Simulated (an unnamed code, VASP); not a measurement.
One calculation of Ga2GeO3, two programs

INCAR

```
SYSTEM = Ga2GeO3
ALGO = Normal
EDIFF = 1E-7
EDIFFG = -0.01
ENCUT = 600
GGA = PE
IBRION = 2
ISIF = 3
ISMEAR = 0
LASPH = .True.
LCHARG = .False.
LREAL = .False.
LWAVE = .False.
NELM = 60
NSW = 100
PREC = Accurate
SIGMA = 0.1
```

Contents of KPOINTS:

```
k-points
0
Gamma
  12 12 6
  0 0 0
```

The input POSCAR:

```
Ga2GeO3
1.0
    3.0746117794      0.0000000000      0.0000000000
    0.0000000000      3.0746117794      0.0000000000
    0.0000000000      0.0000000000      7.7036636844
Ga Ge O
2 1 3
Direct
    0.0000000000      0.5000000000      0.6574593840
    0.5000000000      0.0000000000      0.3425406160
    0.0000000000      0.0000000000      0.0000000000
    0.5000000000      0.5000000000      0.0000000000
    0.0000000000      0.5000000000      0.3929735658
    0.5000000000      0.0000000000      0.6070264342
```

Input for the unnamed code:

```yaml
crystal:
  lattice:
    - [3.0746117794, 0.0, 0.0]
    - [0.0, 3.0746117794, 0.0]
    - [0.0, 0.0, 7.7036636844]
  atoms:
    - { symbol: Ga, position: [0.0, 0.5, 0.657459384] }
    - { symbol: Ga, position: [0.5, 0.0, 0.342540616] }
    - { symbol: Ge, position: [0.0, 0.0, 0.0] }
    - { symbol: O, position: [0.5, 0.5, 0.0] }
    - { symbol: O, position: [0.0, 0.5, 0.3929735658] }
    - { symbol: O, position: [0.5, 0.0, 0.6070264342] }
basis:
  ecutwfc: 420
kpoints:
  mp_grid: { grid: [12, 12, 6] }
hamiltonian:
  xc: pbe
scf:
  occupations: { method: gaussian, width: 0.1 }
output:
  forces: true
  stress: true
  eigenvalues: true
  write_density: true
  write_potential: true
  elf: true
  volumetric_format: npy
relax:
  adjacent_minimum: "off"
  f_tol: 0.01
  max_steps: 80
  cell: { stress_tol: 0.05 }
```

Change from the starting cell: species swapped into the Zr2CuSb3 type (P-4m2, No. 115).

Alike in both runs: task relaxation of cell and atoms; functional PBE; k mesh 12 × 12 × 6; occupations gaussian, width 0.1 eV; no spin polarisation.

|  | VASP | unnamed code |
| --- | --- | --- |
| version | VASP 6.6.1 | unnamed code |
| potentials or method | VASP PAW PBE potentials, release 64 (Ga_d, Ge_d, O) | scalar-relativistic, plane waves, PAW |
| plane-wave cutoff (eV) | 600 | 420 |
| valence electrons in the cell | 58 | 58 |

|  | VASP | unnamed code | unnamed code less VASP |
| --- | --- | --- | --- |
| gap on the k mesh at the Fermi level, each at its own relaxed structure (eV) | none | none | - |
| relaxed volume (Å³/atom) | 12.12 | 12.11 | -0.008 |
| relaxed length of the cell vector where the two differ most in proportion (Å) | 7.708 | 7.704 | -0.0032 |

A gap of «none» marks a metal or a gap that the smearing closes.

Cost of the runs:

|  | unnamed code | VASP |
| --- | --- | --- |
| wall time | 8.1 min | not given |
| run on | 1 thread | 1 core |
| processor | Intel Xeon at 2.5 GHz (Skylake/Cascade Lake) | Intel Xeon 6975P-C (Granite Rapids) |
| launch command | `dft run input.yaml --threads 1 --pin off --max-ram 2560MiB --backend cpu --events-out ev --progress --plain --runs-dir out` | `mpirun -np 1 vasp_std > vasp.out` |

Each run was timed once on a shared host, so it is rough. The unnamed code's time covers its whole relaxation, of 8 steps. The unnamed code was a development build. These times show the scale of the cost.
